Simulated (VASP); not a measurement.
# C (a cell with a defect) in VASP: notebook, part 2 of 2

VASP 6.6.1. Earlier steps stand in the parts before.

**4. Single point, PBE**

File INCAR:

```
SYSTEM = C
  ALGO = Normal
  EDIFF = 1E-6
  ENCUT = 520
  GGA = PE
  ISIF = 2
  ISMEAR = 0
  LASPH = .True.
  LCHARG = .False.
  LREAL = Auto
  LWAVE = .False.
  NBANDS = 43
  NELM = 100
  PREC = Accurate
  SIGMA = 0.05
```

File KPOINTS:

```
k-points
0
Gamma
  6 6 6
  0 0 0
```

File POSCAR:

```
C
1.0
    3.5715485858      0.0000000000     -3.5715485858
    0.0000000000      3.5715485858     -3.5715485858
    3.5715485858      3.5715485858      0.0000000000
C
15
Direct
    0.2500000000      0.2500000000      0.2500000000
    0.2500000000      0.7500000000      0.7500000000
    0.2500000000      0.7500000000      0.2500000000
    0.7500000000      0.2500000000      0.7500000000
    0.7500000000      0.2500000000      0.2500000000
    0.7500000000      0.7500000000      0.7500000000
    0.7500000000      0.7500000000      0.2500000000
    0.1250000000      0.1250000000      0.1250000000
    0.1250000000      0.1250000000      0.6250000000
    0.1250000000      0.6250000000      0.1250000000
    0.2606459642      0.5781250000      0.5806145179
    0.6250000000      0.1250000000      0.1250000000
    0.6250000000      0.1250000000      0.6250000000
    0.6250000000      0.6250000000      0.1250000000
    0.6250000000      0.6250000000      0.6250000000
```

Started as:

```bash
$ cat potpaw_PBE.64/C/POTCAR > POTCAR
$ mpirun -np 1 vasp_std > vasp.out
```

Wall time 9.1 min (1 thread of AMD EPYC 9R14 (Zen 4), shared host); peak memory 0.28 GiB.

Results (log left out):

```
Free energy            : -127.3902 eV
Pressure               : -1.0 GPa
Largest force          : 7.786 eV/Å
Band gap on the k mesh : zero (bands 30 and 31 overlap by 1.28 eV)
```

Forces in eV/Å, atoms in the order of the input:
```
C    0.022 -0.022 -0.945
C    1.691  0.108 -1.940
C   -0.108 -1.691 -1.940
C    0.667  0.316 -0.547
C   -0.316 -0.667 -0.547
C   -1.117  1.117  1.201
C   -0.021  0.021 -0.195
C    1.652  1.597  2.740
C   -1.597 -1.652  2.740
C    0.107 -0.107  0.628
C   -4.042  4.042  5.287
C   -0.037  0.037  0.055
C    1.215 -1.215 -2.578
C   -0.291 -2.175 -1.980
C    2.175  0.291 -1.980
```

Stress tensor (GPa, compression positive):
```
-8.41  6.35 -7.36
 6.35 -8.41  7.36
-7.36  7.36 13.75
```

Levels at points of the mesh, in eV from the Fermi level:
```
           k point  band 28  band 29  band 30  band 31  band 32  band 33
(0.00, 0.00, 0.00)    -1.61    -0.70     0.83     1.46     1.92     3.30
(0.50, 0.00, 0.00)    -2.30    -2.14    -2.10     1.38     1.39     3.61
(0.00, 0.50, 0.00)    -2.75    -1.61    -0.03     0.78     1.53     3.30
(0.00, 0.00, 0.50)    -2.36    -2.17    -1.71     0.70     2.08     2.99
(0.50, 0.50, 0.00)    -3.21    -2.89    -2.16     0.72     1.61     3.16
(0.00, 0.50, 0.50)    -3.32    -1.47    -1.23    -0.29     1.27     3.29
```

Caveat: the cell differs from its parent crystal (atoms taken out, atom 11 moved 0.125 of the way to it and -0.525 Å across, host rigid).

**5. Single point, PBE**

Edit INCAR of step 4 so:

```diff
@@ -12,3 +12,3 @@
   NBANDS = 43
-  NELM = 100
+  NELM = 80
   PREC = Accurate
```

KPOINTS is that of step 4.

Edit POSCAR of step 4 so:

```diff
@@ -18,3 +18,3 @@
     0.1250000000      0.6250000000      0.1250000000
-    0.2606459642      0.5781250000      0.5806145179
+    0.3475279523      0.4375000000      0.6074860239
     0.6250000000      0.1250000000      0.1250000000
```

Started as:

```bash
$ cat potpaw_PBE.64/C/POTCAR > POTCAR
$ mpirun -np 1 vasp_std > vasp.out
```

Wall time 8.8 min (1 thread of AMD EPYC 9R14 (Zen 4), shared host); peak memory 0.29 GiB.

Results (log left out):

* Free energy: -124.5233 eV
* Pressure: -1.5 GPa
* Largest force: 9.063 eV/Å
* Band gap on the k mesh: zero (bands 30 and 31 overlap by 1.11 eV)

Forces on the atoms (eV/Å):
```
C   -0.129  0.129 -0.512
C    2.475 -0.012 -0.555
C    0.012 -2.475 -0.555
C    2.452 -0.059 -1.911
C    0.059 -2.452 -1.911
C   -2.347  2.347  2.173
C   -0.065  0.065 -0.170
C    2.178  2.075  2.218
C   -2.075 -2.178  2.218
C    0.286 -0.286  0.195
C   -5.071  5.071  5.542
C   -0.112  0.112  0.342
C    0.886 -0.886 -3.041
C   -0.212 -1.664 -2.016
C    1.664  0.212 -2.016
```

Stress tensor (GPa, compression positive):
```
 -4.25  10.40 -18.66
 10.40  -4.25  18.66
-18.66  18.66   3.94
```

Levels at points of the mesh, in eV from the Fermi level:
| k point | band 27 | band 28 | band 29 | band 30 | band 31 | band 32 | band 33 | band 34 |
| --- | --- | --- | --- | --- | --- | --- | --- | --- |
| (0.00, 0.00, 0.00) | -1.53 | -1.49 | -1.03 | 0.48 | 1.36 | 1.56 | 3.24 | 3.83 |
| (0.50, 0.00, 0.00) | -2.72 | -2.40 | -2.26 | -2.20 | 1.82 | 2.04 | 3.44 | 3.70 |
| (0.00, 0.50, 0.00) | -3.67 | -1.23 | -0.97 | -0.33 | 0.81 | 1.07 | 3.44 | 4.65 |
| (0.00, 0.00, 0.50) | -2.73 | -2.30 | -2.19 | -1.12 | 0.86 | 1.17 | 3.36 | 4.33 |
| (0.50, 0.50, 0.00) | -3.63 | -3.07 | -1.47 | -1.43 | -0.03 | 1.31 | 2.82 | 4.31 |
| (0.00, 0.50, 0.50) | -3.78 | -3.42 | -1.64 | -0.61 | -0.13 | 1.79 | 3.21 | 3.77 |

Caveat: the cell differs from its parent crystal (atoms taken out, atom 11 moved 0.500 of the way to it and -0.700 Å across, host rigid).

**6. Single point, PBE**

File INCAR:

```
PREC = Accurate ; ENCUT = 520
EDIFF = 1E-6 ; ISMEAR = 0
SIGMA = 0.05 ; LREAL = Auto
LASPH = T ; NELM = 80
ALGO = Normal ; ISIF = 2
LWAVE = F ; LCHARG = F
GGA = PE ; NBANDS = 43
```

File KPOINTS:

```
regular mesh
0
Gamma
  6 6 6
```

Edit POSCAR of step 5 so:

```diff
@@ -18,3 +18,3 @@
     0.1250000000      0.6250000000      0.1250000000
-    0.3475279523      0.4375000000      0.6074860239
+    0.0206040358      0.5781250000      0.7006354821
     0.6250000000      0.1250000000      0.1250000000
```

Potentials or basis: VASP PAW PBE potentials, release 64 (C).

Started as:

```bash
$ cat potpaw_PBE.64/C/POTCAR > POTCAR
$ mpirun -np 1 vasp_std > vasp.out
```

Run time: 9 min. Hardware: 1 thread of AMD EPYC 9R14 (Zen 4), shared host; peak memory 0.29 GiB.

It converged, with:

```
Free energy            : -124.8251 eV
Pressure               : 8.6 GPa
Largest force          : 24.555 eV/Å
Band gap on the k mesh : zero (bands 30 and 31 overlap by 1.28 eV)
```

Forces on the atoms (eV/Å):
```
C    -0.123   0.123  -0.740
C     0.756   1.706   0.596
C    -1.706  -0.756   0.596
C    -0.191   0.392   0.456
C    -0.392   0.191   0.456
C   -12.604  12.604   7.484
C     0.086  -0.086  -0.389
C     2.185   1.888   2.000
C    -1.888  -2.185   2.000
C     0.104  -0.104  -0.507
C    13.863 -13.863 -14.783
C    -0.003   0.003  -0.026
C     1.607  -1.607  -1.700
C     0.665   2.360   2.278
C    -2.360  -0.665   2.278
```

Stress tensor (GPa, compression positive):
```
 18.41 -13.59 -14.46
-13.59  18.41  14.46
-14.46  14.46 -11.17
```

Levels at points of the mesh, in eV from the Fermi level:
```tsv
k point	band 26	band 27	band 28	band 29	band 30	band 31	band 32	band 33	band 34	band 35
(0.00, 0.00, 0.00)	-2.38	-1.77	-1.62	-0.85	1.02	1.55	1.95	3.16	3.55	4.42
(0.50, 0.00, 0.00)	-3.78	-2.77	-2.70	-2.38	-1.93	1.41	1.86	4.57	4.76	5.33
(0.00, 0.50, 0.00)	-4.02	-3.76	-2.62	-1.18	-0.21	0.64	1.41	3.59	3.85	5.75
(0.00, 0.00, 0.50)	-3.72	-3.17	-2.31	-2.25	-1.76	0.40	1.83	3.08	5.03	5.51
(0.50, 0.50, 0.00)	-4.24	-3.61	-2.93	-1.63	-1.21	-0.22	0.37	4.07	4.33	6.25
(0.00, 0.50, 0.50)	-4.11	-3.93	-3.60	-2.05	-1.57	0.23	1.53	2.99	4.13	5.78
```

Caveat: the cell differs from its parent crystal (atoms taken out, atom 11 moved 0.125 of the way to it and +0.525 Å across, host rigid).

**7. Summary**

```csv
cell,gap on the mesh (eV),pressure (GPa),largest force (eV/Å)
"as given, atomic positions A",none,-3.5,8.31
"as given, atomic positions B",none,7.7,11.48
"as given, atomic positions C",none,-1.0,7.79
"as given, atomic positions D",none,-1.5,9.06
"as given, atomic positions E",none,8.6,24.55
```

Alike in all rows: task single point; level PBE; potentials or basis VASP PAW PBE potentials, release 64 (C); no spin polarisation; k mesh 6 × 6 × 6; cutoff (eV) 520; smearing gaussian 0.05 eV.

Total energies depend on the potentials used, so only differences within one code and one set of settings carry meaning.
